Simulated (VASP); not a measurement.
# TaS2 in VASP: single point with PBE+D3(BJ)

Aim: the single point of TaS2 with PBE+D3(BJ).

All numbers are computed with VASP 6.6.1; they aren't measurements. Logs are shortened: lines on timing, memory, paths and dates and some standing lists are left out, and cuts for length are marked.

## 1. The cell of the first run

The cell holds a slab with vacuum, 3 atoms: a = 3.286 Å, b = 3.286 Å, c = 25.900 Å, α = 90.00°, β = 90.00°, γ = 120.00°.

## 2. Single point, PBE+D3(BJ)

INCAR reads:

```
ALGO     = Normal         # electronic algorithm
DIPOL    = 0.5 0.5 0.349
EDIFF    = 1E-6           # SCF threshold, eV
ENCUT    = 400            # plane-wave cutoff, eV
GGA      = PE             # functional
GGA_COMPAT= False        
IDIPOL   = 3            
ISIF     = 2              # what is computed and relaxed
ISMEAR   = 0              # smearing method
IVDW     = 12             # dispersion correction
LASPH    = True           # aspherical terms in the spheres
LCHARG   = False          # write CHGCAR
LDIPOL   = True         
LREAL    = False          # projectors in reciprocal space
LWAVE    = False          # write WAVECAR
NBANDS   = 18             # bands
NELM     = 120            # most SCF steps
NELMDL   = -8           
PREC     = Accurate       # precision mode
SIGMA    = 0.04           # smearing width, eV
```

KPOINTS reads:

```
k-points
0
Gamma
  12 12 1
```

POSCAR reads:

```
TaS2
1.0
    3.2858156674      0.0000000000      0.0000000000
   -1.6429078337      2.8455998402      0.0000000000
    0.0000000000      0.0000000000     25.9000000000
S Ta
2 1
Direct
    0.6666666667      0.3333333333      0.2880080391
    0.6666666667      0.3333333333      0.4096232381
    0.3333333333      0.6666666667      0.3488939683
```

Potentials or basis: VASP PAW PBE potentials, release 64 (S, Ta_pv).

Command:

```bash
cat potpaw_PBE.64/S/POTCAR potpaw_PBE.64/Ta_pv/POTCAR > POTCAR
mpirun -np 1 vasp_std > vasp.out
```

OUTCAR:

```text
EDIFF = 1E-6
   ENCUT = 400
   GGA = PE
   ISIF = 2
   ISMEAR = 0
   IVDW = 12
   LASPH = True
   LREAL = False
   NELM = 120
   NELMDL = -8
   PREC = Accurate
 IVDW          = 12

 ion  position               nearest neighbor table
   1  0.667  0.333  0.288-   3 2.47   3 2.47   3 2.47
   2  0.667  0.333  0.410-   3 2.46   3 2.46   3 2.46
   3  0.333  0.667  0.349-   2 2.46   2 2.46   2 2.46   1 2.47   1 2.47   1 2.47

  LATTYP: Found a hexagonal cell.
 ALAT       =     3.2858156674
 C/A-ratio  =     7.8823654829

  Lattice vectors:

 A1 = (   3.2858156674,   0.0000000000,   0.0000000000)
 A2 = (  -1.6429078337,   2.8455998402,   0.0000000000)
 A3 = (   0.0000000000,   0.0000000000,  25.9000000000)

Analysis of symmetry for initial positions (statically):
=====================================================================
 Subroutine PRICEL returns:
 Original cell was already a primitive cell.

 Routine SETGRP: Setting up the symmetry group for a
 hexagonal supercell.

 Subroutine GETGRP returns: Found  6 space group operations
 (whereof  6 operations were pure point group operations)
 out of a pool of 24 trial point group operations.

The static configuration has the point symmetry C_3v.

Analysis of symmetry for dynamics (positions and initial velocities):
=====================================================================
 Subroutine PRICEL returns:
 Original cell was already a primitive cell.

 Routine SETGRP: Setting up the symmetry group for a
 hexagonal supercell.

 Subroutine GETGRP returns: Found  6 space group operations
 (whereof  6 operations were pure point group operations)
 out of a pool of 24 trial point group operations.

The dynamic configuration has the point symmetry C_3v.

 Subroutine INISYM returns: Found  6 space group operations
 (whereof  6 operations are pure point group operations),
 and found     1 'primitive' translations

----------------------------------------------------------------------------------------

                                     Primitive cell

  volume of cell :     242.1680

  direct lattice vectors                    reciprocal lattice vectors
     3.285815667  0.000000000  0.000000000     0.304338436  0.175709878  0.000000000
    -1.642907834  2.845599840  0.000000000     0.000000000  0.351419755  0.000000000
     0.000000000  0.000000000 25.900000000     0.000000000  0.000000000  0.038610039

  length of vectors
     3.285815667  3.285815667 25.900000000     0.351419755  0.351419755  0.038610039

  position of ions in fractional coordinates (direct lattice)
     0.666666667  0.333333333  0.288008039
     0.666666667  0.333333333  0.409623238
     0.333333333  0.666666667  0.348893968

  ion indices of the primitive-cell ions
   primitive index   ion index
                 1           1
                 2           2
                 3           3

----------------------------------------------------------------------------------------

 KPOINTS: k-points

Automatic generation of k-mesh.
 Grid dimensions read from file:
 generate k-points for:   12   12    1

 Generating k-lattice:

  Cartesian coordinates                     Fractional coordinates (reciprocal lattice)
     0.025361536  0.014642490  0.000000000     0.083333333 -0.000000000  0.000000000
     0.000000000  0.029284980  0.000000000     0.000000000  0.083333333  0.000000000
     0.000000000  0.000000000  0.038610039     0.000000000  0.000000000  1.000000000

  Length of vectors
     0.029284980  0.029284980  0.038610039

  Shift w.r.t. Gamma in fractional coordinates (k-lattice)
     0.000000000  0.000000000  0.000000000

 Subroutine IBZKPT returns following result:
 ===========================================

 Found     19 irreducible k-points:

 Following reciprocal coordinates:
            Coordinates               Weight
  0.000000  0.000000  0.000000      1.000000
  0.083333 -0.000000  0.000000      6.000000
  0.166667 -0.000000  0.000000      6.000000
  0.250000  0.000000  0.000000      6.000000
  0.333333 -0.000000  0.000000      6.000000
  0.416667 -0.000000  0.000000      6.000000
[... 11 lines left out ...]
  0.333333  0.250000  0.000000     12.000000
  0.333333  0.333333  0.000000      2.000000
   k-points           NKPTS =     19   k-points in BZ     NKDIM =     19   number of bands    NBANDS=     18
   number of dos      NEDOS =    301   number of ions     NIONS =      3
   total plane-waves  NPLWV = 103680
   dimension x,y,z NGX =    24 NGY =   24 NGZ =  180
   dimension x,y,z NGXF=    48 NGYF=   48 NGZF=  360
   ions per type =               2   1
   NGX,Y,Z   is equivalent  to a cutoff of  12.14, 12.14, 11.55 a.u.
   NGXF,Y,Z  is equivalent  to a cutoff of  24.29, 24.29, 23.11 a.u.
 SYSTEM =  unknown system
   PREC   = accura    normal or accurate (medium, high low for compatibility)
   ISTART =      0    job   : 0-new  1-cont  2-samecut
   ICHARG =      2    charge: 1-file 2-atom 10-const
   ISPIN  =      1    spin polarized calculation?
   LNONCOLLINEAR =      F non collinear calculations
   LSORBIT =      F    spin-orbit coupling
   LASPH  =      T    aspherical Exc in radial PAW
   ENCUT  =  400.0 eV  29.40 Ry    5.42 a.u.   5.36  5.36 42.24*2*pi/ulx,y,z
   NELM   =    120;   NELMIN=  2; NELMDL= -8     # of ELM steps
   EDIFF  = 0.1E-05   stopping-criterion for ELM
   LREAL  =      F    real-space projection
   EDIFFG = 0.1E-04   stopping-criterion for IOM
   NSW    =      0    number of steps for IOM
   IBRION =     -1    ionic relax: 0-MD 1-quasi-New 2-CG
   NFREE  =      0    steps in history (QN), initial steepest desc. (CG)
   ISIF   =      2    stress and relaxation
   ISYM   =      2    0-nonsym 1-usesym 2-fastsym
   POTIM  = 0.5000    time-step for ionic-motion
   TEBEG  =    0.0;   TEEND  =   0.0 temperature during run
   PSTRESS=    0.0 pullay stress
   NELECT =      23.0000    total number of electrons
   NUPDOWN=      -1.0000    fix difference up-down
   EMIN   =  10.00;   EMAX   =-10.00  energy-range for DOS
   EFERMI =   0.00;   METHOD = LEGACY
   ISMEAR =     0;   SIGMA  =   0.04  broadening in eV -4-tet -1-fermi 0-gaus
   EFERMI_NEDOS =   21; number of points for ismear=-14 and -15
   IALGO  =     38    algorithm
   IMIX   =      4    mixing-type and parameters
     AMIX     =   0.40;   BMIX     =  1.00
     AMIX_MAG =   1.60;   BMIX_MAG =  1.00
  volume/ion in A,a.u.               =      80.72       544.74
  Fermi-wavevector in a.u.,A,eV,Ry     =   0.746928  1.411489  7.590702  0.557901
  Thomas-Fermi vector in A             =   1.842863
   LORBIT       =      0    0 simple, 1 ext, 2 COOP (PROOUT), +10 PAW based schemes
   GGA     = PE    functional components
   LHFCALC =     F    Hartree Fock is set to
   AEXX    =    0.0000 exact exchange contribution
   IVDW    =    12    specifies the selected vdW correction
   LEPSILON=     F    determine dielectric tensor
   LRPA    =     F    only Hartree local field effects (RPA)
 non-spin polarized calculation
 Gauss-broadening in eV      SIGMA  =   0.04
  energy-cutoff  :      400.00
  volume of cell :      242.17
 maximum number of plane-waves:      4477
 NGX is ok and might be reduce to    24
   NGX = 11   NGY = 11   NGZ = 85

 number of electron      22.9999997 magnetization

 dipolmoment           0.000000      0.000000     -0.000490 electrons x Angstroem

 Free energy of the ion-electron system (eV)
  ---------------------------------------------------
  ext. energy  EPLUGINS =         0.00000000
  ---------------------------------------------------
  free energy    TOTEN  =       -23.19048694 eV

  energy without entropy =      -23.18923664  energy(sigma->0) =      -23.18986179

 E-fermi :  -3.3648     XC(G=0):  -2.8870

 val. band max:       -3.3690281607   @ k =   0.2500   0.0000   0.0000
 cond. band min:      -3.2800828444   @ k =   0.3333   0.1667   0.0000
 fundamental gap:      0.0889453163
 Fermi energy:        -3.3647976761

 k-point     1 :       0.0000    0.0000    0.0000
  band No.  band energies     occupation
      1     -37.8055      2.00000
      2     -37.6668      2.00000
      3     -37.6668      2.00000
      4     -17.4569      2.00000
      5     -15.8972      2.00000
      6      -9.0453      2.00000
[... 10 lines left out ...]
     17       1.5038      0.00000
     18       2.2241      0.00000

 k-point     2 :       0.0833   -0.0000    0.0000
  band No.  band energies     occupation
      1     -37.8011      2.00000
      2     -37.6906      2.00000
      3     -37.6722      2.00000
      4     -17.3535      2.00000
      5     -15.8649      2.00000
      6      -8.9190      2.00000
[... 10 lines left out ...]
     17       1.9268      0.00000
     18       2.3569      0.00000

 k-point     3 :       0.1667   -0.0000    0.0000
  band No.  band energies     occupation
      1     -37.7888      2.00000
      2     -37.7550      2.00000
      3     -37.6870      2.00000
      4     -17.0608      2.00000
      5     -15.7734      2.00000
      6      -8.5760      2.00000
[... 10 lines left out ...]
     17       2.5768      0.00000
     18       2.7350      0.00000

 k-point     4 :       0.2500    0.0000    0.0000
  band No.  band energies     occupation
      1     -37.8416      2.00000
      2     -37.7720      2.00000
      3     -37.7071      2.00000
      4     -16.6317      2.00000
      5     -15.6402      2.00000
      6      -8.2117      2.00000
[... 10 lines left out ...]
     17       3.1363      0.00000
     18       3.3184      0.00000

 k-point     5 :       0.3333   -0.0000    0.0000
  band No.  band energies     occupation
      1     -37.9268      2.00000
      2     -37.7552      2.00000
      3     -37.7271      2.00000
      4     -16.1564      2.00000
      5     -15.4956      2.00000
      6      -8.5003      2.00000
[... 10 lines left out ...]
     17       3.4476      0.00000
     18       4.0015      0.00000

 k-point     6 :       0.4167   -0.0000    0.0000
  band No.  band energies     occupation
      1     -37.9883      2.00000
      2     -37.7428      2.00000
      3     -37.7417      2.00000
      4     -15.7664      2.00000
      5     -15.3810      2.00000
      6      -8.9749      2.00000
[... 202 lines left out ...]
 k-point    16 :       0.4167    0.1667    0.0000
  band No.  band energies     occupation
      1     -37.9827      2.00000
      2     -37.8009      2.00000
      3     -37.7344      2.00000
      4     -15.4916      2.00000
      5     -15.2795      2.00000
      6      -8.7737      2.00000
[... 10 lines left out ...]
     17       2.7696      0.00000
     18       5.3723      0.00000

 k-point    17 :       0.2500    0.2500    0.0000
  band No.  band energies     occupation
      1     -37.9476      2.00000
      2     -37.8125      2.00000
      3     -37.7383      2.00000
      4     -15.6322      2.00000
      5     -15.3169      2.00000
      6      -8.4131      2.00000
[... 10 lines left out ...]
     17       3.8522      0.00000
     18       4.8039      0.00000

 k-point    18 :       0.3333    0.2500    0.0000
  band No.  band energies     occupation
      1     -37.9518      2.00000
      2     -37.8468      2.00000
      3     -37.7322      2.00000
      4     -15.4221      2.00000
      5     -15.2447      2.00000
      6      -8.3752      2.00000
[... 10 lines left out ...]
     17       3.4253      0.00000
     18       4.6583      0.00000

 k-point    19 :       0.3333    0.3333    0.0000
  band No.  band energies     occupation
      1     -37.9259      2.00000
      2     -37.8872      2.00000
      3     -37.7299      2.00000
      4     -15.3459      2.00000
      5     -15.2142      2.00000
      6      -8.3882      2.00000
[... 10 lines left out ...]
     17       3.7272      0.00000
     18       4.0472      0.00000

------------------------ aborting loop because EDIFF is reached ----------------------------------------

 vacuum level on the upper side and lower side of the slab       (xc-potential included)        -0.012        -0.003

 Edisp (eV)   -0.87882

 E8    (eV) :    -0.4008

  FORCE on cell =-STRESS in cart. coord.  units (eV):
  Direction    XX          YY          ZZ          XY          YZ          ZX
  --------------------------------------------------------------------------------------
  -------------------------------------------------------------------------------------
  Total       0.75185     0.75185     0.03839     0.00000     0.00000     0.00000
  in kB       4.97421     4.97421     0.25398     0.00000     0.00000     0.00000
  external pressure =        3.40 kB  Pullay stress =        0.00 kB

 VOLUME and BASIS-vectors are now :
 -----------------------------------------------------------------------------
  energy-cutoff  :      400.00
  volume of cell :      242.17
      direct lattice vectors                 reciprocal lattice vectors
     3.285815667  0.000000000  0.000000000     0.304338436  0.175709878  0.000000000
    -1.642907834  2.845599840  0.000000000     0.000000000  0.351419755  0.000000000
     0.000000000  0.000000000 25.900000000     0.000000000  0.000000000  0.038610039

 POSITION                                       TOTAL-FORCE (eV/Angst)
 -----------------------------------------------------------------------------------
      1.64291      0.94853      7.45941         0.000000      0.000000      0.003797
      1.64291      0.94853     10.60924        -0.000000     -0.000000      0.045599
     -0.00000      1.89707      9.03635        -0.000000      0.000000     -0.049396
 -----------------------------------------------------------------------------------
    total drift:                               -0.000000      0.000000     -0.000230

  FREE ENERGIE OF THE ION-ELECTRON SYSTEM (eV)
  ---------------------------------------------------
  free  energy   TOTEN  =       -24.0693094031 eV

  energy  without entropy=      -24.0680590990  energy(sigma->0) =      -24.06868425

 vacuum level on the upper side and lower side of the slab         2.510         2.519
```

Wall time 2.3 min (1 thread of AMD EPYC 7R43 (Zen 3), shared host); peak memory 0.29 GiB.

What came out:

* Free energy: -24.0693 eV
* Largest force: 0.049 eV/Å
* Band gap on the k mesh: zero (an odd number of electrons rules out a gap without spin polarisation)
* Dispersion energy per atom: -0.293 eV

Forces in eV/Å, atoms in the order of the input:
```
S    0.000  0.000  0.004
S    0.000  0.000  0.046
Ta   0.000  0.000 -0.049
```

Caveat: spin-orbit coupling is left out, which moves the levels of the heavy elements.
